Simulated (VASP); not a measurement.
# Te2W in VASP: single point with PBE

Aim: the single point of Te2W with PBE.

Program: VASP 6.6.1. These are calculated values, not measurements. Logs are shortened: lines on timing, memory, paths and dates and some standing lists are left out, and cuts for length are marked.

## 1. The cell of the first run

The cell holds a slab with vacuum, 3 atoms: a = 3.560 Å, b = 3.553 Å, c = 31.699 Å, α = 90.00°, β = 90.00°, γ = 119.78°.

## 2. Single point, PBE (shear xy strain +0.5%)

Input file INCAR:

```
  PREC = Accurate
  ENCUT = 400
  EDIFF = 1E-6
  ISMEAR = -1
  SIGMA = 0.02
  LREAL = False
  LASPH = True
  NELM = 120
  ALGO = Normal
  ISIF = 2
  LWAVE = False
  LCHARG = False
  LDIPOL = True
  IDIPOL = 3
  DIPOL = 0.5 0.5 0.284
  GGA = PE
  NBANDS = 20
  GGA_COMPAT = False
  NELMDL = -8
```

Input file KPOINTS:

```
Automatic mesh
0
Gamma
  12 12 1
```

Input file POSCAR:

```
Te2W
1.0
    3.5603747504      0.0089009369      0.0000000000
   -1.7724789378      3.0789245124      0.0000000000
    0.0000000000      0.0000000000     31.6987057624
W Te
1 2
Direct
    0.3329059547      0.6666682757      0.2839232639
    0.6668803560      0.3333325288      0.3404765140
    0.6668803560      0.3333325288      0.2273700138
```

Potentials or basis: VASP PAW PBE potentials, release 64 (W_sv, Te).

Started as:

```bash
$ cat potpaw_PBE.64/W_sv/POTCAR potpaw_PBE.64/Te/POTCAR > POTCAR
$ mpirun -np 1 vasp_std > vasp.out
```

OUTCAR:

```text
PREC = Accurate
   ENCUT = 400
   EDIFF = 1E-6
   ISMEAR = -1
   LREAL = False
   LASPH = True
   NELM = 120
   ISIF = 2
   GGA = PE
   NELMDL = -8

 ion  position               nearest neighbor table
   1  0.333  0.667  0.284-   2 2.73   3 2.73   2 2.73   3 2.73   2 2.73   3 2.73
   2  0.667  0.333  0.340-   1 2.73   1 2.73   1 2.73   3 3.59
   3  0.667  0.333  0.227-   1 2.73   1 2.73   1 2.73   2 3.59

  Warning from LATTYP: Monoclinic adjustment (A1->A3, A2->A1, A3->A2)!
  LATTYP: Found a simple monoclinic cell.
 ALAT       =     3.5526691005
 B/A-ratio  =     8.9225044228
 C/A-ratio  =     1.0021721066
 COS(beta)  =    -0.4967465479

  Lattice vectors:

 A1 = (  -1.7724789378,   3.0789245124,   0.0000000000)
 A2 = (   0.0000000000,   0.0000000000,  31.6987057624)
 A3 = (   3.5603747504,   0.0089009369,   0.0000000000)

Analysis of symmetry for initial positions (statically):
=====================================================================
 Subroutine PRICEL returns:
 Original cell was already a primitive cell.

 Routine SETGRP: Setting up the symmetry group for a
 simple monoclinic supercell.

 Subroutine GETGRP returns: Found  2 space group operations
 (whereof  1 operations were pure point group operations)
 out of a pool of  4 trial point group operations.

The static configuration has the point symmetry C_1 .
 The point group associated with its full space group is C_1h.

Analysis of symmetry for dynamics (positions and initial velocities):
=====================================================================
 Subroutine PRICEL returns:
 Original cell was already a primitive cell.

 Routine SETGRP: Setting up the symmetry group for a
 simple monoclinic supercell.

 Subroutine GETGRP returns: Found  2 space group operations
 (whereof  1 operations were pure point group operations)
 out of a pool of  4 trial point group operations.

The dynamic configuration has the point symmetry C_1 .
 The point group associated with its full space group is C_1h.

 Subroutine INISYM returns: Found  2 space group operations
 (whereof  1 operations are pure point group operations),
 and found     1 'primitive' translations

----------------------------------------------------------------------------------------

                                     Primitive cell

  volume of cell :     347.9853

  direct lattice vectors                    reciprocal lattice vectors
     3.560374750  0.008900937  0.000000000     0.280465663  0.161458808  0.000000000
    -1.772478938  3.078924512  0.000000000    -0.000810805  0.324321971  0.000000000
     0.000000000  0.000000000 31.698705762     0.000000000  0.000000000  0.031547029

  length of vectors
     3.560385877  3.552669101 31.698705762     0.323620047  0.324322984  0.031547029

  position of ions in fractional coordinates (direct lattice)
     0.332905955  0.666668276  0.283923264
     0.666880356  0.333332529  0.340476514
     0.666880356  0.333332529  0.227370014

  ion indices of the primitive-cell ions
   primitive index   ion index
                 1           1
                 2           2
                 3           3

----------------------------------------------------------------------------------------

 KPOINTS: Automatic mesh

Automatic generation of k-mesh.
 Grid dimensions read from file:
 generate k-points for:   12   12    1

 Generating k-lattice:

  Cartesian coordinates                     Fractional coordinates (reciprocal lattice)
     0.023372139  0.013454901  0.000000000     0.083333333  0.000000000  0.000000000
    -0.000067567  0.027026831  0.000000000     0.000000000  0.083333333  0.000000000
     0.000000000  0.000000000  0.031547029     0.000000000  0.000000000  1.000000000

  Length of vectors
     0.026968337  0.027026915  0.031547029

  Shift w.r.t. Gamma in fractional coordinates (k-lattice)
     0.000000000  0.000000000  0.000000000

 Subroutine IBZKPT returns following result:
 ===========================================

 Found     74 irreducible k-points:

 Following reciprocal coordinates:
            Coordinates               Weight
  0.000000  0.000000  0.000000      1.000000
  0.083333  0.000000  0.000000      2.000000
  0.166667  0.000000  0.000000      2.000000
  0.250000  0.000000  0.000000      2.000000
  0.333333  0.000000  0.000000      2.000000
  0.416667  0.000000  0.000000      2.000000
[... 16 lines left out ...]
  0.250000  0.166667  0.000000      2.000000
  0.333333  0.166667  0.000000      2.000000
 [... further k-points ...]
   k-points           NKPTS =     74   k-points in BZ     NKDIM =     74   number of bands    NBANDS=     20
   number of dos      NEDOS =    301   number of ions     NIONS =      3
   total plane-waves  NPLWV = 120960
   dimension x,y,z NGX =    24 NGY =   24 NGZ =  210
   dimension x,y,z NGXF=    48 NGYF=   48 NGZF=  420
   ions per type =               1   2
   NGX,Y,Z   is equivalent  to a cutoff of  11.21, 11.23, 11.01 a.u.
   NGXF,Y,Z  is equivalent  to a cutoff of  22.41, 22.46, 22.03 a.u.
 SYSTEM =  unknown system
   PREC   = accura    normal or accurate (medium, high low for compatibility)
   ISTART =      0    job   : 0-new  1-cont  2-samecut
   ICHARG =      2    charge: 1-file 2-atom 10-const
   ISPIN  =      1    spin polarized calculation?
   LNONCOLLINEAR =      F non collinear calculations
   LSORBIT =      F    spin-orbit coupling
   LASPH  =      T    aspherical Exc in radial PAW
   ENCUT  =  400.0 eV  29.40 Ry    5.42 a.u.   5.81  5.79 51.69*2*pi/ulx,y,z
   NELM   =    120;   NELMIN=  2; NELMDL= -8     # of ELM steps
   EDIFF  = 0.1E-05   stopping-criterion for ELM
   LREAL  =      F    real-space projection
   EDIFFG = 0.1E-04   stopping-criterion for IOM
   NSW    =      0    number of steps for IOM
   IBRION =     -1    ionic relax: 0-MD 1-quasi-New 2-CG
   NFREE  =      0    steps in history (QN), initial steepest desc. (CG)
   ISIF   =      2    stress and relaxation
   ISYM   =      2    0-nonsym 1-usesym 2-fastsym
   POTIM  = 0.5000    time-step for ionic-motion
   TEBEG  =    0.0;   TEEND  =   0.0 temperature during run
   PSTRESS=    0.0 pullay stress
   NELECT =      26.0000    total number of electrons
   NUPDOWN=      -1.0000    fix difference up-down
   EMIN   =  10.00;   EMAX   =-10.00  energy-range for DOS
   EFERMI =   0.00;   METHOD = LEGACY
   ISMEAR =    -1;   SIGMA  =   0.02  broadening in eV -4-tet -1-fermi 0-gaus
   EFERMI_NEDOS =   21; number of points for ismear=-14 and -15
   IALGO  =     38    algorithm
   IMIX   =      4    mixing-type and parameters
     AMIX     =   0.40;   BMIX     =  1.00
     AMIX_MAG =   1.60;   BMIX_MAG =  1.00
  volume/ion in A,a.u.               =     116.00       782.77
  Fermi-wavevector in a.u.,A,eV,Ry     =   0.689518  1.303000  6.468688  0.475435
  Thomas-Fermi vector in A             =   1.770626
   LORBIT       =      0    0 simple, 1 ext, 2 COOP (PROOUT), +10 PAW based schemes
   GGA     = PE    functional components
   LHFCALC =     F    Hartree Fock is set to
   AEXX    =    0.0000 exact exchange contribution
   IVDW    =     0    specifies the selected vdW correction
   LEPSILON=     F    determine dielectric tensor
   LRPA    =     F    only Hartree local field effects (RPA)
 non-spin polarized calculation
  energy-cutoff  :      400.00
  volume of cell :      347.99
 maximum number of plane-waves:      6368
   NGX = 11   NGY = 11   NGZ =103

 dipolmoment           0.000000      0.000000     -0.000002 electrons x Angstroem

 number of electron      26.0000002 magnetization

 dipolmoment           0.000000      0.000000      0.000002 electrons x Angstroem

 Free energy of the ion-electron system (eV)
  ---------------------------------------------------
  ext. energy  EPLUGINS =         0.00000000
  ---------------------------------------------------
  free energy    TOTEN  =       -19.42770788 eV

  energy without entropy =      -19.42770788  energy(sigma->0) =      -19.42770788

 E-fermi :  -1.4993     XC(G=0):  -2.6700

 val. band max:       -2.0067302830   @ k =   0.3333   0.3333   0.0000
 cond. band min:      -0.9917788184   @ k =   0.3333   0.3333   0.0000
 fundamental gap:      1.0149514646
 Fermi energy:        -1.4993083351

 k-point     1 :       0.0000    0.0000    0.0000
  band No.  band energies     occupation
      1     -75.9393      2.00000
      2     -40.1437      2.00000
      3     -40.1245      2.00000
      4     -40.1173      2.00000
      5     -15.0231      2.00000
      6     -13.7934      2.00000
[... 12 lines left out ...]
     19       2.3142      0.00000
     20       2.7457      0.00000

 k-point     2 :       0.0833    0.0000    0.0000
  band No.  band energies     occupation
      1     -75.9391      2.00000
      2     -40.1424      2.00000
      3     -40.1307      2.00000
      4     -40.1190      2.00000
      5     -14.9238      2.00000
      6     -13.7306      2.00000
[... 12 lines left out ...]
     19       2.4321      0.00000
     20       2.8674      0.00000

 k-point     3 :       0.1667    0.0000    0.0000
  band No.  band energies     occupation
      1     -75.9385      2.00000
      2     -40.1481      2.00000
      3     -40.1388      2.00000
      4     -40.1233      2.00000
      5     -14.6353      2.00000
      6     -13.5491      2.00000
[... 12 lines left out ...]
     19       2.7682      0.00000
     20       3.1963      0.00000

 k-point     4 :       0.2500    0.0000    0.0000
  band No.  band energies     occupation
      1     -75.9378      2.00000
      2     -40.1719      2.00000
      3     -40.1339      2.00000
      4     -40.1290      2.00000
      5     -14.1892      2.00000
      6     -13.2720      2.00000
[... 429 lines left out ...]
 k-point    23 :       0.2500    0.1667    0.0000
  band No.  band energies     occupation
      1     -75.9367      2.00000
      2     -40.1955      2.00000
      3     -40.1457      2.00000
      4     -40.1272      2.00000
      5     -13.4421      2.00000
      6     -12.8174      2.00000
[... 12 lines left out ...]
     19       3.9280      0.00000
     20       4.2473      0.00000

 k-point    24 :       0.3333    0.1667    0.0000
  band No.  band energies     occupation
      1     -75.9362      2.00000
      2     -40.2073      2.00000
      3     -40.1526      2.00000
      4     -40.1240      2.00000
      5     -12.9969      2.00000
      6     -12.5606      2.00000
[... 12 lines left out ...]
     19       4.5369      0.00000
     20       4.6800      0.00000

 [... further k-points ...]

------------------------ aborting loop because EDIFF is reached ----------------------------------------

 vacuum level on the upper side and lower side of the slab       (xc-potential included)        -0.006        -0.006

  FORCE on cell =-STRESS in cart. coord.  units (eV):
  Direction    XX          YY          ZZ          XY          YZ          ZX
  --------------------------------------------------------------------------------------
  -------------------------------------------------------------------------------------
  Total        0.3755043      0.3769030      1.1114869     -0.1242827      0.0000000      0.0000000
  in kB        1.7288793      1.7353188      5.1174551     -0.5722165      0.0000000      0.0000000
  external PRESSURE =       2.8605511 kB  Pullay stress =       0.0000000 kB

 VOLUME and BASIS-vectors are now :
 -----------------------------------------------------------------------------
  energy-cutoff  :      400.00
  volume of cell :      347.99
      direct lattice vectors                 reciprocal lattice vectors
     3.560374750  0.008900937  0.000000000     0.280465663  0.161458808  0.000000000
    -1.772478938  3.078924512  0.000000000    -0.000810805  0.324321971  0.000000000
     0.000000000  0.000000000 31.698705762     0.000000000  0.000000000  0.031547029

 POSITION                                       TOTAL-FORCE (eV/Angst)
 -----------------------------------------------------------------------------------
      0.00361      2.05558      9.00000        -0.004482      0.000133      0.000000
      1.78352      1.03224     10.79266         0.002241     -0.000067      0.315293
      1.78352      1.03224      7.20734         0.002241     -0.000067     -0.315293
 -----------------------------------------------------------------------------------
    total drift:                                0.000198      0.000006      0.000001

  FREE ENERGIE OF THE ION-ELECTRON SYSTEM (eV)
  ---------------------------------------------------
  free  energy   TOTEN  =       -19.4277078834 eV

  energy  without entropy=      -19.4277078834  energy(sigma->0) =      -19.42770788

 vacuum level on the upper side and lower side of the slab         2.721         2.721
```

It took 9.1 min on 1 thread of Oxide Virtual Turin-like, shared host; peak memory 0.51 GiB.

What came out:

```
Free energy            : -19.4277 eV
Largest force          : 0.315 eV/Å
Band gap on the k mesh : 1.01 eV
```

Forces on the atoms (eV/Å):
```
W   -0.004  0.000  0.000
Te   0.002  0.000  0.315
Te   0.002  0.000 -0.315
```

Caveat: the cell differs from its parent crystal (shear xy strain +0.5%); spin-orbit coupling is left out, which moves the levels of the heavy elements.
